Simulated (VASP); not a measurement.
# ZrC (Fm-3m) in VASP: further runs

ZrC is run at these levels: r2SCAN; tasks: single point, relaxation of cell and atoms.

Everything below comes from runs of VASP 6.6.1. Logs are shortened: lines on timing, memory, paths and dates and some standing lists are left out, and cuts for length are marked.

## 1. The cell of the first run

Symmetry: Fm-3m, No. 225, cubic system. The conventional cell has a = 4.712 Å, b = 4.712 Å, c = 4.712 Å, α = 90.00°, β = 90.00°, γ = 90.00°. Within 3.1 Å of Zr (site symmetry m-3m) lie 6 C at 2.36 Å. Within 3.1 Å of C (site symmetry m-3m) lie 6 Zr at 2.36 Å.

## 2. Single point, r2SCAN

The input, POSCAR:

```
ZrC
1.0
    0.0000000000      2.3557757582      2.3557757582
    2.3557757582      0.0000000000      2.3557757582
    2.3557757582      2.3557757582      0.0000000000
Zr C
1 1
Direct
    0.0000000000      0.0000000000      0.0000000000
    0.5000000000      0.5000000000      0.5000000000
```

The input, INCAR.step1:

```
ALGO = Normal
EDIFF = 1E-4
ENCUT = 520
GGA = PE
ISMEAR = 0
LASPH = True
LCHARG = False
LREAL = False
LWAVE = True
NBANDS = 15
NELM = 100
PREC = Accurate
SIGMA = 0.1
```

The input, INCAR.step2:

```
ALGO = Normal
EDIFF = 1E-6
ENCUT = 520
ISIF = 2
ISMEAR = 0
ISTART = 1
LASPH = True
LCHARG = True
LELF = True
LMIXTAU = True
LREAL = False
LVHAR = True
LWAVE = False
METAGGA = R2SCAN
NBANDS = 15
NELM = 100
PREC = Accurate
SIGMA = 0.1
```

The input, KPOINTS:

```
k-points
0
Gamma
  16 16 16
```

Potentials or basis: VASP PAW PBE potentials, release 64 (Zr_sv, C).

Run with:

```sh
cat potpaw_PBE.64/Zr_sv/POTCAR potpaw_PBE.64/C/POTCAR > POTCAR
cp INCAR.step1 INCAR
mpirun -np 1 vasp_std > vasp.out
cp INCAR.step2 INCAR
mpirun -np 1 vasp_std > vasp.out
```

OUTCAR:

```text
EDIFF = 1E-6
   ENCUT = 520
   ISIF = 2
   ISMEAR = 0
   ISTART = 1
   LASPH = True
   LREAL = False
   METAGGA = R2SCAN
   NELM = 100
   PREC = Accurate

 ion  position               nearest neighbor table
   1  0.000  0.000  0.000-   2 2.36   2 2.36   2 2.36   2 2.36   2 2.36   2 2.36
   2  0.500  0.500  0.500-   1 2.36   1 2.36   1 2.36   1 2.36   1 2.36   1 2.36

  LATTYP: Found a face centered cubic cell.
 ALAT       =     4.7115515164

  Lattice vectors:

 A1 = (   0.0000000000,   2.3557757582,   2.3557757582)
 A2 = (   2.3557757582,   0.0000000000,   2.3557757582)
 A3 = (   2.3557757582,   2.3557757582,   0.0000000000)

Analysis of symmetry for initial positions (statically):
=====================================================================
 Subroutine PRICEL returns:
 Original cell was already a primitive cell.

 Routine SETGRP: Setting up the symmetry group for a
 face centered cubic supercell.

 Subroutine GETGRP returns: Found 48 space group operations
 (whereof 48 operations were pure point group operations)
 out of a pool of 48 trial point group operations.

The static configuration has the point symmetry O_h .

Analysis of symmetry for dynamics (positions and initial velocities):
=====================================================================
 Subroutine PRICEL returns:
 Original cell was already a primitive cell.

 Routine SETGRP: Setting up the symmetry group for a
 face centered cubic supercell.

 Subroutine GETGRP returns: Found 48 space group operations
 (whereof 48 operations were pure point group operations)
 out of a pool of 48 trial point group operations.

The dynamic configuration has the point symmetry O_h .

 Subroutine INISYM returns: Found 48 space group operations
 (whereof 48 operations are pure point group operations),
 and found     1 'primitive' translations

----------------------------------------------------------------------------------------

                                     Primitive cell

  volume of cell :      26.1476

  direct lattice vectors                    reciprocal lattice vectors
     0.000000000  2.355775758  2.355775758    -0.212244310  0.212244310  0.212244310
     2.355775758  0.000000000  2.355775758     0.212244310 -0.212244310  0.212244310
     2.355775758  2.355775758  0.000000000     0.212244310  0.212244310 -0.212244310

  length of vectors
     3.331570027  3.331570027  3.331570027     0.367617928  0.367617928  0.367617928

  position of ions in fractional coordinates (direct lattice)
     0.000000000  0.000000000  0.000000000
     0.500000000  0.500000000  0.500000000

  ion indices of the primitive-cell ions
   primitive index   ion index
                 1           1
                 2           2

----------------------------------------------------------------------------------------

 KPOINTS: k-points

Automatic generation of k-mesh.
 Grid dimensions read from file:
 generate k-points for:   16   16   16

 Generating k-lattice:

  Cartesian coordinates                     Fractional coordinates (reciprocal lattice)
    -0.013265269  0.013265269  0.013265269     0.062500000  0.000000000  0.000000000
     0.013265269 -0.013265269  0.013265269     0.000000000  0.062500000  0.000000000
     0.013265269  0.013265269 -0.013265269     0.000000000  0.000000000  0.062500000

  Length of vectors
     0.022976121  0.022976121  0.022976121

  Shift w.r.t. Gamma in fractional coordinates (k-lattice)
     0.000000000  0.000000000  0.000000000

 Subroutine IBZKPT returns following result:
 ===========================================

 Found    145 irreducible k-points:

 Following reciprocal coordinates:
            Coordinates               Weight
  0.000000  0.000000  0.000000      1.000000
  0.062500  0.000000  0.000000      8.000000
  0.125000  0.000000  0.000000      8.000000
  0.187500  0.000000  0.000000      8.000000
  0.250000  0.000000  0.000000      8.000000
  0.312500  0.000000  0.000000      8.000000
[... 16 lines left out ...]
 -0.125000  0.062500  0.000000     24.000000
 -0.062500  0.062500  0.000000     12.000000
 [... further k-points ...]
   k-points           NKPTS =    145   k-points in BZ     NKDIM =    145   number of bands    NBANDS=     15
   number of dos      NEDOS =    301   number of ions     NIONS =      2
   total plane-waves  NPLWV =  21952
   dimension x,y,z NGX =    28 NGY =   28 NGZ =   28
   dimension x,y,z NGXF=    56 NGYF=   56 NGZF=   56
   ions per type =               1   1
   NGX,Y,Z   is equivalent  to a cutoff of  13.97, 13.97, 13.97 a.u.
   NGXF,Y,Z  is equivalent  to a cutoff of  27.94, 27.94, 27.94 a.u.
 SYSTEM =  unknown system
   PREC   = accura    normal or accurate (medium, high low for compatibility)
   ISTART =      1    job   : 0-new  1-cont  2-samecut
   ICHARG =      0    charge: 1-file 2-atom 10-const
   ISPIN  =      1    spin polarized calculation?
   LNONCOLLINEAR =      F non collinear calculations
   LSORBIT =      F    spin-orbit coupling
   LASPH  =      T    aspherical Exc in radial PAW
   ENCUT  =  520.0 eV  38.22 Ry    6.18 a.u.   6.19  6.19  6.19*2*pi/ulx,y,z
   NELM   =    100;   NELMIN=  2; NELMDL=  0     # of ELM steps
   EDIFF  = 0.1E-05   stopping-criterion for ELM
   LREAL  =      F    real-space projection
   EDIFFG = 0.1E-04   stopping-criterion for IOM
   NSW    =      0    number of steps for IOM
   IBRION =     -1    ionic relax: 0-MD 1-quasi-New 2-CG
   NFREE  =      0    steps in history (QN), initial steepest desc. (CG)
   ISIF   =      2    stress and relaxation
   ISYM   =      2    0-nonsym 1-usesym 2-fastsym
   POTIM  = 0.5000    time-step for ionic-motion
   TEBEG  =    0.0;   TEEND  =   0.0 temperature during run
   PSTRESS=    0.0 pullay stress
   NELECT =      16.0000    total number of electrons
   NUPDOWN=      -1.0000    fix difference up-down
   EMIN   =  10.00;   EMAX   =-10.00  energy-range for DOS
   EFERMI =   0.00;   METHOD = LEGACY
   ISMEAR =     0;   SIGMA  =   0.10  broadening in eV -4-tet -1-fermi 0-gaus
   EFERMI_NEDOS =   21; number of points for ismear=-14 and -15
   IALGO  =     38    algorithm
   IMIX   =      4    mixing-type and parameters
     AMIX     =   0.40;   BMIX     =  1.00
     AMIX_MAG =   1.60;   BMIX_MAG =  1.00
  volume/ion in A,a.u.               =      13.07        88.23
  Fermi-wavevector in a.u.,A,eV,Ry     =   1.389859  2.626453 26.282500  1.931709
  Thomas-Fermi vector in A             =   2.513850
   LORBIT       =      0    0 simple, 1 ext, 2 COOP (PROOUT), +10 PAW based schemes
   METAGGA = R2SCAN    functional components
   LHFCALC =     F    Hartree Fock is set to
   AEXX    =    0.0000 exact exchange contribution
   IVDW    =     0    specifies the selected vdW correction
   LEPSILON=     F    determine dielectric tensor
   LRPA    =     F    only Hartree local field effects (RPA)
 non-spin polarized calculation
 Gauss-broadening in eV      SIGMA  =   0.10
  energy-cutoff  :      520.00
  volume of cell :       26.15
 maximum number of plane-waves:       725
 NGX is ok and might be reduce to    28
   NGX = 13   NGY = 13   NGZ = 13

 number of electron      16.0000000 magnetization

 Free energy of the ion-electron system (eV)
  ---------------------------------------------------
  ext. energy  EPLUGINS =         0.00000000
  ---------------------------------------------------
  free energy    TOTEN  =       -34.72488111 eV

  energy without entropy =      -34.72313123  energy(sigma->0) =      -34.72400617

 E-fermi :   9.5713     XC(G=0): -12.9040

 val. band max:        9.5644520432   @ k =   0.5000   0.5000   0.0000
 cond. band min:       9.5825896042   @ k =  -0.0625   0.0625   0.0000
 fundamental gap:      0.0181375609
 Fermi energy:         9.5713300148

 k-point     1 :       0.0000    0.0000    0.0000
  band No.  band energies     occupation
      1     -40.2861      2.00000
      2     -17.2926      2.00000
      3     -17.2926      2.00000
      4     -17.2926      2.00000
      5      -2.4459      2.00000
      6      10.4886      0.00000
      7      10.4886      0.00000
      8      10.4886      0.00000
      9      10.8783      0.00000
     10      10.8783      0.00000
     11      10.8783      0.00000
     12      12.5105      0.00000
     13      12.5105      0.00000
     14      17.4308      0.00000
     15      20.6846      0.00000

 k-point     2 :       0.0625    0.0000    0.0000
  band No.  band energies     occupation
      1     -40.2823      2.00000
      2     -17.3281      2.00000
      3     -17.2955      2.00000
      4     -17.2955      2.00000
      5      -2.3553      2.00000
      6       9.7957      0.00151
      7       9.9572      0.00000
      8       9.9572      0.00000
      9      11.0722      0.00000
     10      11.0722      0.00000
     11      11.3618      0.00000
     12      13.0391      0.00000
     13      13.0391      0.00000
     14      17.6351      0.00000
     15      20.9319      0.00000

 k-point     3 :       0.1250    0.0000    0.0000
  band No.  band energies     occupation
      1     -40.2711      2.00000
      2     -17.4280      2.00000
      3     -17.3038      2.00000
      4     -17.3038      2.00000
      5      -2.0928      2.00000
      6       8.8053      2.00000
      7       9.1424      2.00000
      8       9.1424      2.00000
      9      11.3733      0.00000
     10      11.3733      0.00000
     11      11.8125      0.00000
     12      14.1162      0.00000
     13      14.1162      0.00000
     14      18.1668      0.00000
     15      21.6088      0.00000

 k-point     4 :       0.1875    0.0000    0.0000
  band No.  band energies     occupation
      1     -40.2545      2.00000
      2     -17.5741      2.00000
      3     -17.3161      2.00000
      4     -17.3161      2.00000
      5      -1.6842      2.00000
      6       7.7590      2.00000
      7       8.3698      2.00000
      8       8.3698      2.00000
      9      11.8073      0.00000
     10      11.8073      0.00000
     11      12.1855      0.00000
     12      15.3581      0.00000
     13      15.3581      0.00000
     14      18.8160      0.00000
     15      22.5075      0.00000
[... 307 lines left out ...]
 k-point    22 :      -0.1875    0.0625    0.0000
  band No.  band energies     occupation
      1     -40.2453      2.00000
      2     -17.6345      2.00000
      3     -17.3550      2.00000
      4     -17.3089      2.00000
      5      -1.4679      2.00000
      6       7.2567      2.00000
      7       7.9010      2.00000
      8       8.3170      2.00000
      9      11.7120      0.00000
     10      12.1710      0.00000
     11      12.7310      0.00000
     12      15.0613      0.00000
     13      16.5098      0.00000
     14      19.1707      0.00000
     15      22.9375      0.00000

 k-point    23 :      -0.1250    0.0625    0.0000
  band No.  band energies     occupation
      1     -40.2630      2.00000
      2     -17.4857      2.00000
      3     -17.3355      2.00000
      4     -17.2985      2.00000
      5      -1.9031      2.00000
      6       8.2298      2.00000
      7       8.5830      2.00000
      8       8.9733      2.00000
      9      11.2819      0.00000
     10      11.8966      0.00000
     11      12.1905      0.00000
     12      13.9442      0.00000
     13      15.2402      0.00000
     14      18.5620      0.00000
     15      22.0770      0.00000

 k-point    24 :      -0.0625    0.0625    0.0000
  band No.  band energies     occupation
      1     -40.2760      2.00000
      2     -17.3770      2.00000
      3     -17.3146      2.00000
      4     -17.2938      2.00000
      5      -2.2091      2.00000
      6       9.1542      2.00000
      7       9.3382      1.99902
      8       9.5826      0.87348
      9      11.0251      0.00000
     10      11.6260      0.00000
     11      11.6634      0.00000
     12      13.1599      0.00000
     13      14.0431      0.00000
     14      17.9634      0.00000
     15      21.3224      0.00000

 [... further k-points ...]

------------------------ aborting loop because EDIFF is reached ----------------------------------------

  FORCE on cell =-STRESS in cart. coord.  units (eV):
  Direction    XX          YY          ZZ          XY          YZ          ZX
  --------------------------------------------------------------------------------------
  -------------------------------------------------------------------------------------
  Total        0.0338870      0.0338870      0.0338870      0.0000000     -0.0000000      0.0000000
  in kB        2.0764056      2.0764056      2.0764056      0.0000000     -0.0000000      0.0000000
  external PRESSURE =       2.0764056 kB  Pullay stress =       0.0000000 kB

 VOLUME and BASIS-vectors are now :
 -----------------------------------------------------------------------------
  energy-cutoff  :      520.00
  volume of cell :       26.15
      direct lattice vectors                 reciprocal lattice vectors
     0.000000000  2.355775758  2.355775758    -0.212244310  0.212244310  0.212244310
     2.355775758  0.000000000  2.355775758     0.212244310 -0.212244310  0.212244310
     2.355775758  2.355775758  0.000000000     0.212244310  0.212244310 -0.212244310

 POSITION                                       TOTAL-FORCE (eV/Angst)
 -----------------------------------------------------------------------------------
      0.00000      0.00000      0.00000        -0.000000     -0.000000     -0.000000
      2.35578      2.35578      2.35578         0.000000      0.000000      0.000000
 -----------------------------------------------------------------------------------
    total drift:                                0.000000      0.000000      0.000000

  FREE ENERGIE OF THE ION-ELECTRON SYSTEM (eV)
  ---------------------------------------------------
  free  energy   TOTEN  =       -34.7248811137 eV

  energy  without entropy=      -34.7231312303  energy(sigma->0) =      -34.72400617
```

Run time: 3 min. Hardware: 1 thread of AMD EPYC 9R45 (Zen 5), shared host; peak memory 0.18 GiB.

What came out:

* Free energy: -34.7249 eV
* Pressure: 0.2 GPa
* Band gap on the k mesh: zero (bands 8 and 9 overlap by 1.32 eV)

Caveat: the PAW data sets were made with another functional, which shifts forces and pressure a little.

## 3. Relaxation of cell and atoms, r2SCAN

This run uses another cell than the first one, of 12.73 Å³/atom.

The input, POSCAR:

```
ZrC
1.0
    0.0000000000      2.3350000000      2.3350000000
    2.3350000000      0.0000000000      2.3350000000
    2.3350000000      2.3350000000      0.0000000000
Zr C
1 1
Direct
    0.0000000000      0.0000000000      0.0000000000
    0.5000000000      0.5000000000      0.5000000000
```

The input, INCAR.step1:

```
SYSTEM = ZrC
  ALGO = Normal
  EDIFF = 1E-4
  ENCUT = 600
  GGA = PE
  ISMEAR = 0
  LASPH = .True.
  LCHARG = .False.
  LREAL = .False.
  LWAVE = .True.
  NELM = 100
  PREC = Accurate
  SIGMA = 0.1
```

The input, INCAR.step2:

```
SYSTEM = ZrC
  ALGO = Normal
  EDIFF = 1E-7
  EDIFFG = -0.002
  ENCUT = 600
  IBRION = 2
  ISIF = 3
  ISMEAR = 0
  ISTART = 1
  LASPH = .True.
  LCHARG = .False.
  LMIXTAU = .True.
  LREAL = .False.
  LWAVE = .False.
  METAGGA = R2SCAN
  NELM = 100
  NSW = 100
  PREC = Accurate
  SIGMA = 0.1
```

The input, KPOINTS:

```
k-points
0
Gamma
  16 16 16
  0 0 0
```

Potentials or basis: VASP PAW PBE potentials, release 64 (Zr_sv, C).

Run with:

```sh
cat potpaw_PBE.64/Zr_sv/POTCAR potpaw_PBE.64/C/POTCAR > POTCAR
cp INCAR.step1 INCAR
mpirun -np 1 vasp_std > vasp.out
cp INCAR.step2 INCAR
mpirun -np 1 vasp_std > vasp.out
```

It took 16 min on 1 thread of AMD EPYC 9R45 (Zen 5), shared host; peak memory 0.19 GiB.

It converged, with:

```yaml
Free_energy: -34.7240 eV
Relaxed_volume: 13.08 Å³/atom
Relaxed_cell: a = 3.332 Å, b = 3.332 Å, c = 3.332 Å, α = 60.00°, β = 60.00°, γ = 60.00°
Space_group_after_relaxing_to_0.1_Å: Fm-3m (No. 225)
Energy_gained_by_relaxing: 7.0 meV/atom
Ionic_steps: 17
Pressure_after_relaxing: 0.0 GPa
Band_gap_on_the_k_mesh: zero (bands 8 and 9 overlap by 1.32 eV)
```

Step by step:
```tsv
step	energy change (eV)	largest force (eV/Å)	pressure (GPa)	volume (Å³)
1	0.0000	0.0000	6.56	25.46
2	0.0269	0.0000	-9.90	27.43
3	-0.0140	0.0000	-0.08	26.17
4	-0.0140	0.0000	0.04	26.16
5	-0.0140	0.0000	0.04	26.16
6	-0.0140	0.0000	0.05	26.16
7	-0.0140	0.0000	0.04	26.16
8	-0.0140	0.0000	0.04	26.16
9	-0.0140	0.0000	0.04	26.16
10	-0.0140	0.0000	0.04	26.16
11	-0.0140	0.0000	0.04	26.16
12	-0.0140	0.0000	0.04	26.16
13	-0.0140	0.0000	0.04	26.16
14	-0.0140	0.0000	0.04	26.16
15	-0.0140	0.0000	0.04	26.16
16	-0.0140	0.0000	0.04	26.16
17	-0.0140	0.0000	0.00	26.16
```

Final structure:
```xyz
2
Lattice="0.0000 2.3562 2.3562 2.3562 0.0000 2.3562 2.3562 2.3562 0.0000" Properties=species:S:1:pos:R:3 pbc="T T T"
Zr    2.3562    0.0000    2.3562
C     2.3562    2.3562    2.3562
```

Levels at points of the mesh, in eV from the Fermi level:
| k point | band 4 | band 5 | band 6 | band 7 | band 8 | band 9 | band 10 | band 11 | band 12 |
| --- | --- | --- | --- | --- | --- | --- | --- | --- | --- |
| (0.00, 0.00, 0.00) | -26.87 | -12.02 | 0.92 | 0.92 | 0.92 | 1.31 | 1.31 | 1.31 | 2.94 |
| (0.50, 0.00, 0.00) | -26.94 | -8.95 | -5.45 | -3.09 | -3.09 | 4.77 | 4.77 | 5.66 | 6.94 |
| (0.50, 0.50, 0.00) | -27.15 | -10.88 | -2.22 | -1.61 | -0.01 | -0.01 | 4.58 | 5.92 | 5.92 |

Caveat: the PAW data sets were made with another functional, which shifts forces and pressure a little.

[end of part 1 of 2]
